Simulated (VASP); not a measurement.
A run of VASP 6.6.1:

Contents of INCAR:

```
SYSTEM = PbS
  ALGO = Normal
  EDIFF = 1E-6
  ENCUT = 500
  GGA = PE
  GGA_COMPAT = .FALSE.
  ISIF = 2
  ISMEAR = 0
  LASPH = .TRUE.
  LCHARG = .TRUE.
  LELF = .TRUE.
  LREAL = .FALSE.
  LVHAR = .TRUE.
  LWAVE = .FALSE.
  NBANDS = 17
  NELM = 120
  PREC = Accurate
  SIGMA = 0.01
```

The input KPOINTS:

```
k-points
0
G
  10 10 10
  0 0 0
```

File POSCAR:

```
PbS
1.0
    0.0000000000      3.0044770226      3.0044770226
    3.0044770226      0.0000000000      3.0044770226
    3.0044770226      3.0044770226      0.0000000000
Pb S
1 1
Direct
    0.0000000000      0.0000000000      0.0000000000
    0.5000000000      0.5000000000      0.5000000000
```

Potentials or basis: VASP PAW PBE potentials, release 64 (Pb_d, S).

Command:

```console
$ cat potpaw_PBE.64/Pb_d/POTCAR potpaw_PBE.64/S/POTCAR > POTCAR
$ mpirun -np 1 vasp_std > vasp.out
```

Hardware: 1 thread of Intel Xeon 8481C (shared host).

Question: Estimate the wall time of this run.

Answer: It took 30 s on 1 thread of Intel Xeon 8481C, with other jobs on the host, peak memory 0.19 GiB. Counts: scf iterations 13, k points 47.
